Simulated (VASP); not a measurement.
The system is Ru2C.

```
Ru C
1.0
     0.00000    2.76496    2.76496
     2.76496    0.00000    2.76496
     2.76496    2.76496    0.00000
Ru C
2 1
Direct
  0.00000 0.00000 0.00000
  0.25000 0.25000 0.25000
  0.75000 0.75000 0.75000
```

The cell was generated, and may not be a known phase.

- Program: VASP 6.6.1
- Task: relaxation of cell and atoms
- Functional: PBE
- Potentials or basis: VASP PAW PBE potentials, release 64 (Ru_pv, C)
- Cutoff: 600 eV
- k mesh: 6 × 6 × 6
- Occupations: gaussian, width 0.2 eV
- Spin: no spin polarisation

At the start: pressure -10.3 GPa; volume 14.09 Å³/atom.

Question: How do energy, volume and symmetry change on relaxing?

Answer: Over 3 steps the energy falls by 22.4 meV/atom and the volume is 13.45 Å³/atom (-4.6 %); space group F-43m (No. 216, to 0.1 Å) before and after.

The path:
| step | energy change (eV) | largest force (eV/Å) | pressure (GPa) | volume (Å³) |
| --- | --- | --- | --- | --- |
| 1 | 0.0000 | 0.0000 | -10.31 | 42.28 |
| 2 | 0.1735 | 0.0000 | 25.20 | 36.96 |
| 3 | -0.0672 | 0.0000 | -0.30 | 40.34 |

Final structure:
```yaml
crystal:
  lattice:
    - [0.00000, 2.72199, 2.72199]
    - [2.72199, 0.00000, 2.72199]
    - [2.72199, 2.72199, 0.00000]
  atoms:
    - { symbol: Ru, position: [0.00000, 0.00000, 0.00000] }
    - { symbol: Ru, position: [0.25000, 0.25000, 0.25000] }
    - { symbol: C, position: [0.75000, 0.75000, 0.75000] }
```

The PBE cell relaxation behind this (3 atoms in its input) took 50 s on one MPI rank of Intel Xeon 8481C. Command: `mpirun -np 1 vasp_std > vasp.out`. The host was shared with other jobs.
